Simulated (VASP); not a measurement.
A run of VASP 6.6.1 is set up as follows.

File POSCAR:

```
BaTiO3
1.0
   -3.9939696152      0.0000000000      0.0000000000
    0.0000000000     -3.9939696152      0.0000000000
   -1.3311900727      1.3311900727     11.9823115418
Ba Ti O
3 3 9
Direct
   -0.3055194450      1.3055194450      0.9166500000
   -0.0833194450      1.0833194450      0.2499833333
   -0.1944194450      1.1944194450      0.5833166667
    0.4722305550      0.5277694450      0.0833166667
    0.3611305550      0.6388694450      0.4166500000
    0.2500305550      0.7499694450      0.7499833333
    0.4166805550      0.5833194450      0.2499833333
    0.3055805550      0.6944194450      0.5833166667
    0.1944805550      0.8055194450      0.9166500000
    0.4722305550      0.0277694450      0.0833166667
    0.3611305550      0.1388694450      0.4166500000
    0.2500305550      0.2499694450      0.7499833333
    0.9722305550      0.5277694450      0.0833166667
    0.8611305550      0.6388694450      0.4166500000
    0.7500305550      0.7499694450      0.7499833333
```

Contents of INCAR.step1:

```
  PREC = Accurate
  ENCUT = 520
  ISMEAR = 0
  SIGMA = 0.05
  LREAL = Auto
  LASPH = T
  NELM = 100
  NBANDS = 73
  GGA = PE
  ALGO = Normal
  EDIFF = 1E-4
  LWAVE = T
  LCHARG = F
```

The input INCAR.step2:

```
  PREC = Accurate
  ENCUT = 520
  EDIFF = 1E-6
  ISMEAR = 0
  SIGMA = 0.05
  LREAL = Auto
  LASPH = T
  NELM = 100
  ALGO = Normal
  ISIF = 2
  LWAVE = F
  LCHARG = F
  METAGGA = R2SCAN
  LMIXTAU = T
  NBANDS = 73
  ISTART = 1
```

File KPOINTS:

```
Automatic mesh
0
Gamma
  7 7 3
```

Potentials or basis: VASP PAW PBE potentials, release 64 (Ba_sv, Ti_sv, O).

Launch:

```sh
$ cat potpaw_PBE.64/Ba_sv/POTCAR potpaw_PBE.64/Ti_sv/POTCAR potpaw_PBE.64/O/POTCAR > POTCAR
$ cp INCAR.step1 INCAR
$ mpirun -np 1 vasp_std > vasp.out
$ cp INCAR.step2 INCAR
$ mpirun -np 1 vasp_std > vasp.out
```

Question: What does it give for the pressure?

Answer: 7.3 GPa.

Question: Estimate the largest force.

Answer: 13.147 eV/Å.

Question: Predict the band gap on the k mesh.

Answer: 0.83 eV (least direct gap 1.01 eV).

Stress tensor (GPa, compression positive):
```
-0.03  0.01  5.74
 0.01 -0.03 -5.74
 5.74 -5.74 21.88
```

Caveat: the cell differs from its parent crystal (the part above a cut slid along it); the stress differs along the axes, from -0 to 22 GPa; the PAW data sets were made with another functional, which shifts forces and pressure a little; spin-orbit coupling is left out, which moves the levels of the heavy elements. A k mesh can miss the band edges.

Cost: the r2SCAN single point behind this (15 atoms in its input) took 82 min (wall time) on one MPI rank of virtual AMD Turin. The host was shared with other jobs, which can slow a run.
